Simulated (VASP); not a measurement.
# SnSe2: G0W0 quasiparticle levels with PBE

SnSe2:

```xyz
3
Lattice="3.8251 0.0000 0.0000 -1.9126 3.3127 0.0000 0.0000 0.0000 6.2271" Properties=species:S:1:pos:R:3 pbc="T T T"
Sn    0.0000    0.0000    0.0000
Se    0.0000    2.2085    1.5759
Se    1.9126    1.1042    4.6511
```

```json
{
 "Program": "VASP 6.6.1",
 "Task": "G0W0 quasiparticle levels",
 "Functional": "PBE",
 "Potentials or basis": "VASP PAW PBE potentials, release 64 (Sn_d_GW, Se_GW)",
 "Cutoff": "500 eV",
 "k mesh": "6 × 6 × 2",
 "Occupations": "gaussian, width 0.01 eV",
 "Spin": "no spin polarisation",
 "Dipole correction": "no",
 "GW scheme": "G0W0",
 "GW iterations": "1",
 "Cutoff of the response function": "80",
 "Frequency points": "96",
 "Empty bands": "128",
 "Further INCAR settings": "ALGO = EVGW0; EDIFF = 1e-08; NBANDS = 141"
}
```

The quasiparticle gap is 1.26 eV and the least direct quasiparticle gap is 1.71 eV. The band gap of the starting levels on the mesh is 0.79 eV and the least direct gap of the starting levels on the mesh is 1.11 eV.

It took 13 min on 1 thread of AMD EPYC 9R45 96-Core Processor (Zen 5), on a shared host, peak memory 1.5 GiB.

Caveat: the k points lie up to 0.50 Å⁻¹ apart; bands, screening cutoff and mesh are small and nothing is extrapolated, so the quasiparticle values aren't converged; spin-orbit coupling is left out, which moves the levels of the heavy elements.
